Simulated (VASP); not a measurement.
# V (Im-3m) in VASP: single point with r2SCAN+rVV10

Aim: the single point of V with r2SCAN+rVV10.

All numbers are computed with VASP 6.6.1; they aren't measurements. Logs are shortened: lines on timing, memory, paths and dates and some standing lists are left out, and cuts for length are marked.

**1. The cell of the first run**

Symmetry: Im-3m, No. 229, cubic system. Conventional cell: a = 2.977 Å, b = 2.977 Å, c = 2.977 Å, α = 90.00°, β = 90.00°, γ = 90.00°. Within 3.4 Å of V (site symmetry m-3m) lie 14 V at 2.58 to 2.98 Å.

**2. Single point, r2SCAN+rVV10**

The input, POSCAR:

```
V
1.0
   -1.4884534712      1.4884534712      1.4884534712
    1.4884534712     -1.4884534712      1.4884534712
    1.4884534712      1.4884534712     -1.4884534712
V
1
Direct
    0.0000000000      0.0000000000      0.0000000000
```

The input, INCAR.step1:

```
ALGO = Normal
EDIFF = 1E-5
ENCUT = 550
GGA = PE
GGA_COMPAT = F
ISMEAR = 0
LASPH = T
LCHARG = F
LREAL = F
LWAVE = T
NBANDS = 12
NELM = 120
PREC = Accurate
SIGMA = 0.1
```

The input, INCAR.step2:

```
ALGO = Normal
BPARAM = 11.95
CPARAM = 0.0093
EDIFF = 1E-6
ENCUT = 550
GGA_COMPAT = F
ISIF = 2
ISMEAR = 0
ISTART = 1
IVDW_NL = 2
LASPH = T
LCHARG = F
LMIXTAU = T
LREAL = F
LUSE_VDW = T
LWAVE = F
METAGGA = R2SCAN
NBANDS = 12
NELM = 120
PREC = Accurate
SIGMA = 0.1
```

The input, KPOINTS:

```
k-points
0
Gamma
  20 20 20
```

Potentials or basis: VASP PAW PBE potentials, release 64 (V_sv).

Run with:

```bash
cat potpaw_PBE.64/V_sv/POTCAR > POTCAR
cp INCAR.step1 INCAR
mpirun -np 1 vasp_std > vasp.out
cp INCAR.step2 INCAR
mpirun -np 1 vasp_std > vasp.out
```

OUTCAR:

```text
BPARAM = 11.95
   EDIFF = 1E-6
   ENCUT = 550
   ISIF = 2
   ISMEAR = 0
   ISTART = 1
   IVDW_NL = 2
   LASPH = T
   LREAL = F
   METAGGA = R2SCAN
   NELM = 120
   PREC = Accurate

 ion  position               nearest neighbor table
   1  0.000  0.000  0.000-

  LATTYP: Found a body centered cubic cell.
 ALAT       =     2.9769069424

  Lattice vectors:

 A1 = (  -1.4884534712,   1.4884534712,   1.4884534712)
 A2 = (   1.4884534712,  -1.4884534712,   1.4884534712)
 A3 = (   1.4884534712,   1.4884534712,  -1.4884534712)

Analysis of symmetry for initial positions (statically):
=====================================================================
 Subroutine PRICEL returns:
 Original cell was already a primitive cell.

 Routine SETGRP: Setting up the symmetry group for a
 body centered cubic supercell.

 Subroutine GETGRP returns: Found 48 space group operations
 (whereof 48 operations were pure point group operations)
 out of a pool of 48 trial point group operations.

The static configuration has the point symmetry O_h .

Analysis of symmetry for dynamics (positions and initial velocities):
=====================================================================
 Subroutine PRICEL returns:
 Original cell was already a primitive cell.

 Routine SETGRP: Setting up the symmetry group for a
 body centered cubic supercell.

 Subroutine GETGRP returns: Found 48 space group operations
 (whereof 48 operations were pure point group operations)
 out of a pool of 48 trial point group operations.

The dynamic configuration has the point symmetry O_h .

 Subroutine INISYM returns: Found 48 space group operations
 (whereof 48 operations are pure point group operations),
 and found     1 'primitive' translations

----------------------------------------------------------------------------------------

                                     Primitive cell

  volume of cell :      13.1906

  direct lattice vectors                    reciprocal lattice vectors
    -1.488453471  1.488453471  1.488453471     0.000000000  0.335919133  0.335919133
     1.488453471 -1.488453471  1.488453471     0.335919133  0.000000000  0.335919133
     1.488453471  1.488453471 -1.488453471     0.335919133  0.335919133  0.000000000

  length of vectors
     2.578077037  2.578077037  2.578077037     0.475061394  0.475061394  0.475061394

  position of ions in fractional coordinates (direct lattice)
     0.000000000  0.000000000  0.000000000

  ion indices of the primitive-cell ions
   primitive index   ion index
                 1           1

----------------------------------------------------------------------------------------

 KPOINTS: k-points

Automatic generation of k-mesh.
 Grid dimensions read from file:
 generate k-points for:   20   20   20

 Generating k-lattice:

  Cartesian coordinates                     Fractional coordinates (reciprocal lattice)
     0.000000000  0.016795957  0.016795957     0.050000000  0.000000000  0.000000000
     0.016795957  0.000000000  0.016795957     0.000000000  0.050000000  0.000000000
     0.016795957  0.016795957  0.000000000     0.000000000  0.000000000  0.050000000

  Length of vectors
     0.023753070  0.023753070  0.023753070

  Shift w.r.t. Gamma in fractional coordinates (k-lattice)
     0.000000000  0.000000000  0.000000000

 Subroutine IBZKPT returns following result:
 ===========================================

 Found    256 irreducible k-points:

 Following reciprocal coordinates:
            Coordinates               Weight
  0.000000  0.000000  0.000000      1.000000
  0.050000  0.000000  0.000000     12.000000
  0.100000  0.000000  0.000000     12.000000
  0.150000  0.000000  0.000000     12.000000
  0.200000  0.000000  0.000000     12.000000
  0.250000  0.000000  0.000000     12.000000
[... 16 lines left out ...]
  0.200000  0.100000  0.000000     48.000000
  0.250000  0.100000  0.000000     48.000000
 [... further k-points ...]
   k-points           NKPTS =    256   k-points in BZ     NKDIM =    256   number of bands    NBANDS=     12
   number of dos      NEDOS =    301   number of ions     NIONS =      1
   total plane-waves  NPLWV =   8000
   dimension x,y,z NGX =    20 NGY =   20 NGZ =   20
   dimension x,y,z NGXF=    40 NGYF=   40 NGZF=   40
   ions per type =               1
   NGX,Y,Z   is equivalent  to a cutoff of  12.90, 12.90, 12.90 a.u.
   NGXF,Y,Z  is equivalent  to a cutoff of  25.79, 25.79, 25.79 a.u.
 SYSTEM =  unknown system
   PREC   = accura    normal or accurate (medium, high low for compatibility)
   ISTART =      1    job   : 0-new  1-cont  2-samecut
   ICHARG =      0    charge: 1-file 2-atom 10-const
   ISPIN  =      1    spin polarized calculation?
   LNONCOLLINEAR =      F non collinear calculations
   LSORBIT =      F    spin-orbit coupling
   LASPH  =      T    aspherical Exc in radial PAW
   ENCUT  =  550.0 eV  40.42 Ry    6.36 a.u.   4.93  4.93  4.93*2*pi/ulx,y,z
   NELM   =    120;   NELMIN=  2; NELMDL=  0     # of ELM steps
   EDIFF  = 0.1E-05   stopping-criterion for ELM
   LREAL  =      F    real-space projection
   EDIFFG = 0.1E-04   stopping-criterion for IOM
   NSW    =      0    number of steps for IOM
   IBRION =     -1    ionic relax: 0-MD 1-quasi-New 2-CG
   NFREE  =      0    steps in history (QN), initial steepest desc. (CG)
   ISIF   =      2    stress and relaxation
   ISYM   =      2    0-nonsym 1-usesym 2-fastsym
   POTIM  = 0.5000    time-step for ionic-motion
   TEBEG  =    0.0;   TEEND  =   0.0 temperature during run
   PSTRESS=    0.0 pullay stress
   NELECT =      13.0000    total number of electrons
   NUPDOWN=      -1.0000    fix difference up-down
   EMIN   =  10.00;   EMAX   =-10.00  energy-range for DOS
   EFERMI =   0.00;   METHOD = LEGACY
   ISMEAR =     0;   SIGMA  =   0.10  broadening in eV -4-tet -1-fermi 0-gaus
   EFERMI_NEDOS =   21; number of points for ismear=-14 and -15
   IALGO  =     38    algorithm
   IMIX   =      4    mixing-type and parameters
     AMIX     =   0.40;   BMIX     =  1.00
     AMIX_MAG =   1.60;   BMIX_MAG =  1.00
  volume/ion in A,a.u.               =      13.19        89.01
  Fermi-wavevector in a.u.,A,eV,Ry     =   1.629174  3.078692 36.112672  2.654207
  Thomas-Fermi vector in A             =   2.721683
   LORBIT       =      0    0 simple, 1 ext, 2 COOP (PROOUT), +10 PAW based schemes
   METAGGA = R2SCAN    functional components
   LHFCALC =     F    Hartree Fock is set to
   AEXX    =    0.0000 exact exchange contribution
   IVDW_NL    =     2    kernel type
   BPARAM     =11.9500
   IVDW    =     0    specifies the selected vdW correction
   LEPSILON=     F    determine dielectric tensor
   LRPA    =     F    only Hartree local field effects (RPA)
 non-spin polarized calculation
 Gauss-broadening in eV      SIGMA  =   0.10
  energy-cutoff  :      550.00
  volume of cell :       13.19
 maximum number of plane-waves:       402
   NGX =  9   NGY =  9   NGZ =  9

 number of electron      12.9999994 magnetization

 Free energy of the ion-electron system (eV)
  ---------------------------------------------------
  ext. energy  EPLUGINS =         0.00000000
  ---------------------------------------------------
  free energy    TOTEN  =       -13.84738024 eV

  energy without entropy =      -13.83934783  energy(sigma->0) =      -13.84336404

 E-fermi :   9.9121     XC(G=0): -14.2182

 val. band max:        9.9085064094   @ k =  -0.1500   0.2500   0.0500
 cond. band min:       9.9153636356   @ k =  -0.3500   0.4000   0.1500
 fundamental gap:      0.0068572262
 Fermi energy:         9.9121396626

 k-point     1 :       0.0000    0.0000    0.0000
  band No.  band energies     occupation
      1     -56.3695      2.00000
      2     -28.4844      2.00000
      3     -28.4844      2.00000
      4     -28.4844      2.00000
      5       2.7924      2.00000
      6      10.4060      0.00000
      7      10.4060      0.00000
      8      10.4060      0.00000
      9      12.6419      0.00000
     10      12.6419      0.00000
     11      31.3091      0.00000
     12      31.3091      0.00000

 k-point     2 :       0.0500    0.0000    0.0000
  band No.  band energies     occupation
      1     -56.3641      2.00000
      2     -28.5101      2.00000
      3     -28.4921      2.00000
      4     -28.4846      2.00000
      5       2.9008      2.00000
      6      10.3584      0.00000
      7      10.3954      0.00000
      8      10.4826      0.00000
      9      12.5853      0.00000
     10      12.6445      0.00000
     11      31.1262      0.00000
     12      31.2985      0.00000

 k-point     3 :       0.1000    0.0000    0.0000
  band No.  band energies     occupation
      1     -56.3483      2.00000
      2     -28.5844      2.00000
      3     -28.5144      2.00000
      4     -28.4852      2.00000
      5       3.2187      2.00000
      6      10.2227      0.00001
      7      10.3512      0.00000
      8      10.7086      0.00000
      9      12.4467      0.00000
     10      12.6538      0.00000
     11      30.5774      0.00000
     12      31.2024      0.00000
[... 286 lines left out ...]
 k-point    23 :       0.2000    0.1000    0.0000
  band No.  band energies     occupation
      1     -56.2472      2.00000
      2     -29.0260      2.00000
      3     -28.6439      2.00000
      4     -28.5204      2.00000
      5       5.3537      2.00000
      6       9.4886      2.00000
      7       9.6798      1.99898
      8      12.1064      0.00000
      9      12.4344      0.00000
     10      12.9040      0.00000
     11      26.9419      0.00000
     12      28.6727      0.00000

 k-point    24 :       0.2500    0.1000    0.0000
  band No.  band energies     occupation
      1     -56.2140      2.00000
      2     -29.1608      2.00000
      3     -28.6989      2.00000
      4     -28.5232      2.00000
      5       6.0172      2.00000
      6       9.2399      2.00000
      7       9.6091      1.99998
      8      12.2061      0.00000
      9      12.9313      0.00000
     10      13.1307      0.00000
     11      25.3328      0.00000
     12      27.8700      0.00000

 [... further k-points ...]
[... 5 lines left out ...]
  --------------------------------------------------------------------------------------
  -------------------------------------------------------------------------------------
  Total        0.0278938      0.0278938      0.0278938     -0.0000000      0.0000000      0.0000000
  in kB        3.3880767      3.3880767      3.3880767     -0.0000000      0.0000000      0.0000000
  external PRESSURE =       3.3880767 kB  Pullay stress =       0.0000000 kB

 VOLUME and BASIS-vectors are now :
 -----------------------------------------------------------------------------
  energy-cutoff  :      550.00
  volume of cell :       13.19
      direct lattice vectors                 reciprocal lattice vectors
    -1.488453471  1.488453471  1.488453471     0.000000000  0.335919133  0.335919133
     1.488453471 -1.488453471  1.488453471     0.335919133  0.000000000  0.335919133
     1.488453471  1.488453471 -1.488453471     0.335919133  0.335919133  0.000000000

 POSITION                                       TOTAL-FORCE (eV/Angst)
 -----------------------------------------------------------------------------------
      0.00000      0.00000      0.00000         0.000000      0.000000      0.000000
 -----------------------------------------------------------------------------------
    total drift:                                0.000000     -0.000000      0.000000

  FREE ENERGIE OF THE ION-ELECTRON SYSTEM (eV)
  ---------------------------------------------------
  free  energy   TOTEN  =       -13.8473802443 eV

  energy  without entropy=      -13.8393478272  energy(sigma->0) =      -13.84336404
```

Run time: 3.1 min. Hardware: 1 thread of Intel Xeon 8481C, shared host; peak memory 0.21 GiB.

Results:

- Free energy: -13.8474 eV
- Pressure: 0.3 GPa
- Band gap on the k mesh: zero (an odd number of electrons rules out a gap without spin polarisation)

Caveat: the PAW data sets were made with another functional, which shifts forces and pressure a little.
